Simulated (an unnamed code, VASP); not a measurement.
## Zr in VASP and in the unnamed code

```xyz
1
Lattice="0.8817 2.7712 2.7712 2.7712 0.8817 2.7712 2.7712 2.7712 0.8817" Properties=species:S:1:pos:R:3 pbc="T T T"
Zr    0.0000    0.0000    0.0000
```

Alike in both runs: task single point; functional PBE; k mesh 20 × 20 × 20; occupations gaussian, width 0.15 eV; no spin polarisation.

|  | VASP | unnamed code |
| --- | --- | --- |
| version | VASP 6.6.1 | unnamed code |
| potentials or method | VASP PAW PBE potentials, release 64 (Zr_sv) | scalar-relativistic, plane waves, PAW |
| plane-wave cutoff (eV) | 520 | 420 |
| valence electrons in the cell | 12 | 12 |

|  | VASP | unnamed code | unnamed code less VASP |
| --- | --- | --- | --- |
| gap on the k mesh at the Fermi level (eV) | none | none | - |
| pressure (GPa) | 16.1 | 15.9 | -0.22 |
| traceless stress, the component that is largest in VASP (GPa) | -17.83 | -17.70 | +0.125 |

A gap of «none» marks a metal or a gap that the smearing closes. With one functional, cell and mesh, what is left measures potentials, basis and numerics.
